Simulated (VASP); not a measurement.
CaO, 2 atoms in the cell. It takes space group Fm-3m (No. 225, cubic). Conventional cell: a = 4.394 Å, b = 4.394 Å, c = 4.394 Å, α = 90.00°, β = 90.00°, γ = 90.00°. Ca (site symmetry m-3m) has 6 O at 2.20 Å within 2.9 Å. O (site symmetry m-3m) has 6 Ca at 2.20 Å within 2.9 Å. 

```yaml
Program: VASP 6.6.1
Task: single point
Functional: PBE
Dispersion: D3(BJ)
Potentials_or_basis: VASP PAW PBE potentials, release 64 (Ca_sv, O)
Cutoff: 600 eV
k_mesh: 10 × 10 × 10
Occupations: gaussian, width 0.02 eV
Spin: no spin polarisation
Dipole_correction: no
Further_INCAR_settings: ALGO = Normal; EDIFF = 1e-06; NBANDS = 15
```

Potentials or basis: VASP PAW PBE potentials, release 64 (Ca_sv, O).

Launch:

```bash
$ cat potpaw_PBE.64/Ca_sv/POTCAR potpaw_PBE.64/O/POTCAR > POTCAR
$ mpirun -np 1 vasp_std > vasp.out
```

Hardware: 1 thread of Intel Xeon 8481C (shared host).

Problem. How long does it take, and how much memory?

Solution. Wall time 28 s on 1 thread of Intel Xeon 8481C, on a shared host, peak memory 0.18 GiB. Counts: scf iterations 12, k points 47.
